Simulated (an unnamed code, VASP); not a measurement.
# One calculation of GeBr, two programs

```xyz
4
Lattice="4.8934 0.0000 0.0000 -2.4467 4.2378 0.0000 0.0000 0.0000 5.4405" Properties=species:S:1:pos:R:3 pbc="T T T"
Ge    0.0000    0.0000    0.0000
Ge    0.0000    0.0000    2.7203
Br    0.0000    2.8252    4.0804
Br    2.4467    1.4126    1.3601
```

Alike in both runs: functional PBE; k mesh 6 × 6 × 4; occupations gaussian, width 0.1 eV; no spin polarisation.

The unnamed code relaxed the structure, and its values are those at the end. VASP's run is a single point on that final structure, the one shown.

|  | VASP | unnamed code |
| --- | --- | --- |
| version | VASP 6.6.1 | unnamed code |
| potentials or method | VASP PAW PBE potentials, release 64 (Ge_d, Br) | scalar-relativistic, plane waves, PAW |
| plane-wave cutoff (eV) | 520 | 420 |
| valence electrons in the cell | 42 | 42 |

The unnamed code gave:

| Quantity | Value |
| --- | --- |
| gap on the k mesh at the Fermi level (eV) | none |
| pressure (GPa) | -0.1 |

**Question.** What did VASP give for the same quantities?

**Answer.** gap on the k mesh at the Fermi level (eV): none; pressure (GPa): -0.2.

A gap of «none» marks a metal or a gap that the smearing closes.

Time and hardware:

- unnamed code: 20 s of wall time on 1 thread of an Arm Neoverse V1, started by `dft run input.yaml --threads 1 --pin off --max-ram 2048MiB --backend cpu --events-out ev --progress --plain --runs-dir out`.

Each time is that of a single run on a shared host, so it is rough. The unnamed code's time covers its whole relaxation, of 5 steps. The unnamed code was a development build. These times show the scale of the cost.
